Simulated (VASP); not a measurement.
# Na2HF in VASP: further runs, part 2 of 2

VASP 6.6.1. The steps go on from the part before.

**3. Single point, PBE**

This run uses another cell than the first one, of 13.62 Å³/atom, 1.003 times its volume.

Contents of INCAR:

```
SYSTEM = Na2HF
PREC = Accurate ; ENCUT = 520
EDIFF = 1E-6 ; ISMEAR = 0
SIGMA = 0.1 ; LREAL = .FALSE.
LASPH = .TRUE. ; NELM = 80
ALGO = Normal ; ISIF = 2
LWAVE = .FALSE. ; LCHARG = .FALSE.
GGA = PE ; NBANDS = 32
```

Contents of KPOINTS:

```
Automatic mesh
0
G
  4 4 4
  0 0 0
```

Contents of POSCAR:

```
Na2HF
1.0
    3.2974192633      0.0000944342      0.0050125220
    0.0002191413      5.7116820413     -0.0031513256
    0.0091953884     -0.0032765835      5.7839602565
Na H F
4 2 2
Direct
    0.5011060338      0.1660849194      0.2540115705
    1.0008935587      0.6660872877      0.2540311994
    0.4990356259      0.1672088674      0.7460153098
    0.9989077477      0.6671892215      0.7459807061
    0.5000429373      0.4999917498     -0.0000362324
    0.9999471101     -0.0000300608     -0.0000400541
    1.0001417260      0.3334015045      0.5000106044
    0.4999252603      0.8333998440      0.5000268963
```

Potentials or basis: VASP PAW PBE potentials, release 64 (Na_pv, H, F).

On the command line:

```console
> cat potpaw_PBE.64/Na_pv/POTCAR potpaw_PBE.64/H/POTCAR potpaw_PBE.64/F/POTCAR > POTCAR
> mpirun -np 1 vasp_std > vasp.out
```

OUTCAR:

```text
SYSTEM = Na2HF
   PREC = Accurate
   ENCUT = 520
   EDIFF = 1E-6
   ISMEAR = 0
   LREAL = .FALSE.
   LASPH = .TRUE.
   NELM = 80
   ISIF = 2
   GGA = PE

 ion  position               nearest neighbor table
   1  0.501  0.166  0.254-
   2  0.001  0.666  0.254-
   3  0.499  0.167  0.746-
   4  0.999  0.667  0.746-
   5  0.500  0.500  1.000-
   6  1.000  1.000  1.000-
   7  0.000  0.333  0.500-
   8  0.500  0.833  0.500-

  LATTYP: Found a triclinic cell.
 ALAT       =     6.6489596580
 B/A-ratio  =     0.4959306785
 C/A-ratio  =     0.8590340758
 COS(alpha) =     0.0000661672
 COS(beta)  =     0.0010055129
 COS(gamma) =     0.4932253420

  Lattice vectors:

 A1 = (  -3.2882238749,  -0.0033710177,   5.7789477345)
 A2 = (  -3.2974192633,  -0.0000944342,  -0.0050125220)
 A3 = (  -0.0002191413,  -5.7116820413,   0.0031513256)

Analysis of symmetry for initial positions (statically):
=====================================================================
 Subroutine PRICEL returns:
 Original cell was already a primitive cell.

 Routine SETGRP: Setting up the symmetry group for a
 triclinic supercell.

 Subroutine GETGRP returns: Found  1 space group operations
 (whereof  1 operations were pure point group operations)
 out of a pool of  2 trial point group operations.

The static configuration has the point symmetry C_1 .

Analysis of symmetry for dynamics (positions and initial velocities):
=====================================================================
 Subroutine PRICEL returns:
 Original cell was already a primitive cell.

 Routine SETGRP: Setting up the symmetry group for a
 triclinic supercell.

 Subroutine GETGRP returns: Found  1 space group operations
 (whereof  1 operations were pure point group operations)
 out of a pool of  2 trial point group operations.
[... 135 lines left out ...]
  Fermi-wavevector in a.u.,A,eV,Ry     =   1.210147  2.286847 19.925145  1.464457
  Thomas-Fermi vector in A             =   2.345703
   LORBIT       =      0    0 simple, 1 ext, 2 COOP (PROOUT), +10 PAW based schemes
   GGA     = PE    functional components
   LHFCALC =     F    Hartree Fock is set to
   AEXX    =    0.0000 exact exchange contribution
   IVDW    =     0    specifies the selected vdW correction
   LEPSILON=     F    determine dielectric tensor
   LRPA    =     F    only Hartree local field effects (RPA)
 non-spin polarized calculation
 Gauss-broadening in eV      SIGMA  =   0.10
  energy-cutoff  :      520.00
  volume of cell :      108.93
 maximum number of plane-waves:      2962
 NGX is ok and might be reduce to    28
   NGX = 13   NGY = 21   NGZ = 21

 number of electron      43.9999954 magnetization

 Free energy of the ion-electron system (eV)
  ---------------------------------------------------
  ext. energy  EPLUGINS =         0.00000000
  ---------------------------------------------------
  free energy    TOTEN  =       -26.92303328 eV

  energy without entropy =      -26.92303328  energy(sigma->0) =      -26.92303328

 E-fermi :   0.0498     XC(G=0):  -8.3063

 val. band max:       -0.3910357174   @ k =   0.2500  -0.0000   0.0000
 cond. band min:       2.8565940840   @ k =   0.0000   0.0000   0.5000
 fundamental gap:      3.2476298014
 Fermi energy:         0.0498249006

 k-point     1 :       0.0000    0.0000    0.0000
  band No.  band energies     occupation
      1     -22.9519      2.00000
      2     -22.8615      2.00000
      3     -22.6456      2.00000
      4     -22.5760      2.00000
      5     -22.5305      2.00000
      6     -22.5064      2.00000
[... 829 lines left out ...]
     31      11.5703      0.00000
     32      11.7790      0.00000

 [... further k-points ...]

------------------------ aborting loop because EDIFF is reached ----------------------------------------

  FORCE on cell =-STRESS in cart. coord.  units (eV):
  Direction    XX          YY          ZZ          XY          YZ          ZX
  --------------------------------------------------------------------------------------
  -------------------------------------------------------------------------------------
  Total       -0.1369073     -0.1660157     -0.1280060     -0.0013264      0.0036470     -0.0201019
  in kB       -2.0136081     -2.4417293     -1.8826896     -0.0195092      0.0536388     -0.2956544
  external PRESSURE =      -2.1126757 kB  Pullay stress =       0.0000000 kB

 VOLUME and BASIS-vectors are now :
 -----------------------------------------------------------------------------
  energy-cutoff  :      520.00
  volume of cell :      108.93
      direct lattice vectors                 reciprocal lattice vectors
     3.297419263  0.000094434  0.005012522     0.303268204 -0.000011902 -0.000482145
     0.000219141  5.711682041 -0.003151326    -0.000005165  0.175079829  0.000099190
     0.009195388 -0.003276584  5.783960257    -0.000262822  0.000095401  0.172892393

 POSITION                                       TOTAL-FORCE (eV/Angst)
 -----------------------------------------------------------------------------------
      1.65473      0.94784      1.47118        -0.001329      0.002200     -0.009678
      0.00543      3.80365      1.46721        -0.000490      0.002271     -0.010327
      1.65243      0.95265      4.31690         0.000884     -0.001843      0.009440
      3.30082      3.80842      4.31763         0.001370     -0.001398      0.010242
      1.65816      2.85256      5.78468        -0.000245      0.000062      0.000682
      3.30666      5.70833      5.78559         0.000412      0.000394      0.000754
      0.00514      1.90265      2.89099        -0.000811     -0.000902     -0.000419
      1.65324      4.75852      2.89202         0.000207     -0.000784     -0.000694
 -----------------------------------------------------------------------------------
    total drift:                               -0.000026     -0.000064      0.000006

  FREE ENERGIE OF THE ION-ELECTRON SYSTEM (eV)
  ---------------------------------------------------
  free  energy   TOTEN  =       -26.9230332848 eV

  energy  without entropy=      -26.9230332848  energy(sigma->0) =      -26.92303328
```

OSZICAR:

```text
N       E                     dE             d eps       ncg     rms          rms(c)
DAV:   1     0.512920517304E+03    0.51292E+03   -0.22592E+04  2312   0.162E+03
DAV:   2     0.285761558539E+02   -0.48434E+03   -0.46086E+03  2392   0.480E+02
DAV:   3    -0.278134122263E+02   -0.56390E+02   -0.55866E+02  2800   0.163E+02
DAV:   4    -0.296261582407E+02   -0.18127E+01   -0.18116E+01  2552   0.306E+01
DAV:   5    -0.296664431983E+02   -0.40285E-01   -0.40280E-01  2736   0.455E+00    0.892E+00
DAV:   6    -0.271342802561E+02    0.25322E+01   -0.73808E+00  3168   0.149E+01    0.345E+00
DAV:   7    -0.269508093957E+02    0.18347E+00   -0.29152E-01  2632   0.325E+00    0.175E+00
DAV:   8    -0.269146846301E+02    0.36125E-01   -0.18638E-01  3344   0.332E+00    0.433E-01
DAV:   9    -0.269226823447E+02   -0.79977E-02   -0.21813E-02  2832   0.114E+00    0.980E-02
DAV:  10    -0.269229351451E+02   -0.25280E-03   -0.27164E-03  2944   0.420E-01    0.310E-02
DAV:  11    -0.269230330964E+02   -0.97951E-04   -0.21045E-04  2496   0.143E-01    0.190E-02
DAV:  12    -0.269230324831E+02    0.61332E-06   -0.34474E-05  2816   0.380E-02    0.357E-03
DAV:  13    -0.269230332848E+02   -0.80169E-06   -0.38320E-06  2352   0.316E-02
   1 F= -.26923033E+02 E0= -.26923033E+02  d E =-.924146E-11
```

stdout:

```text
POSCAR found type information on POSCAR NaH F
 POSCAR found :  3 types and       8 ions
 scaLAPACK will be used
 LDA part: xc-table for (Slater+PW92), standard interpolation
 POSCAR, INCAR and KPOINTS ok, starting setup
 FFT: planning ... GRIDC
 FFT: planning ... GRID_SOFT
 FFT: planning ... GRID
 WAVECAR not read
 entering main loop
```

Wall time 1.7 min (1 thread of Intel Xeon Platinum 8259CL at 2.50GHz (Skylake/Cascade Lake), shared host); peak memory 0.27 GiB.

What came out:

* Free energy: -26.9230 eV
* Pressure: -0.2 GPa
* Largest force: 0.011 eV/Å
* Band gap on the k mesh: 3.25 eV

Forces in eV/Å, atoms in the order of the input:
```
Na  -0.001  0.002 -0.010
Na   0.000  0.002 -0.010
Na   0.001 -0.002  0.009
Na   0.001 -0.001  0.010
H    0.000  0.000  0.001
H    0.000  0.000  0.001
F   -0.001 -0.001  0.000
F    0.000 -0.001 -0.001
```

Levels at points of the mesh, in eV from the valence-band top:
| k point | band 18 | band 19 | band 20 | band 21 | band 22 | band 23 | band 24 | band 25 | band 26 | band 27 |
| --- | --- | --- | --- | --- | --- | --- | --- | --- | --- | --- |
| (0.00, 0.00, 0.00) | -3.01 | -2.80 | -2.80 | -2.57 | -0.27 | 4.75 | 5.35 | 5.71 | 8.02 | 9.10 |
| (0.50, 0.00, 0.00) | -3.31 | -3.25 | -3.25 | -0.35 | -0.35 | 5.75 | 5.75 | 7.88 | 7.88 | 8.16 |
| (0.00, 0.50, 0.00) | -3.48 | -2.91 | -2.91 | -1.59 | -1.59 | 6.46 | 6.46 | 6.48 | 6.48 | 8.20 |
| (0.50, 0.50, 0.00) | -3.30 | -3.01 | -3.01 | -0.27 | -0.27 | 4.76 | 4.76 | 8.02 | 8.02 | 9.10 |
| (0.00, 0.00, 0.50) | -3.01 | -2.80 | -2.80 | -1.87 | -0.30 | 3.25 | 5.08 | 7.18 | 9.07 | 9.59 |
| (0.50, 0.00, 0.50) | -3.34 | -3.25 | -3.25 | -0.35 | -0.35 | 6.11 | 6.11 | 6.84 | 6.84 | 8.29 |
| (0.00, 0.50, 0.50) | -3.42 | -2.91 | -2.91 | -1.33 | -1.33 | 4.70 | 4.70 | 7.88 | 7.88 | 10.68 |
| (0.50, 0.50, 0.50) | -3.33 | -3.01 | -3.01 | -0.30 | -0.30 | 5.08 | 5.09 | 7.18 | 7.18 | 9.07 |

Caveat: the k points lie up to 0.48 Å⁻¹ apart. A hybrid or GW would open this gap; PBE tends to underestimate it.
